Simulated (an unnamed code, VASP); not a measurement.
**Two plane-wave programs on N**

```
N
1.0
     4.08406    0.00000    0.00000
     0.00000    4.08406    0.00000
     0.00000    0.00000    5.34591
N
4
Direct
  0.90428 0.90428 0.00000
  0.59572 0.40427 0.50000
  0.09573 0.09573 0.00000
  0.40427 0.59572 0.50000
```

Alike in both runs: task single point; functional r2SCAN; k mesh 3 × 3 × 2; no spin polarisation.

```csv
,VASP,unnamed code
version,VASP 6.6.1,unnamed code
potentials or method,"VASP PAW PBE potentials, release 64 (N_h), cutoff 1460 eV","plane waves, PAW"
occupations,"gaussian, width 0.01 eV",fixed
valence electrons in the cell,20,20
```

|  | VASP | unnamed code | unnamed code less VASP |
| --- | --- | --- | --- |
| rms of the force components (eV/Å) | 1.074 | 1.051 | -0.0232 |

VASP's potentials were made for PBE, not for r2SCAN. Atom by atom the forces differ by 0.023 eV/Å (rms over components).

The k mesh is coarse, so the values compare programs but aren't converged.
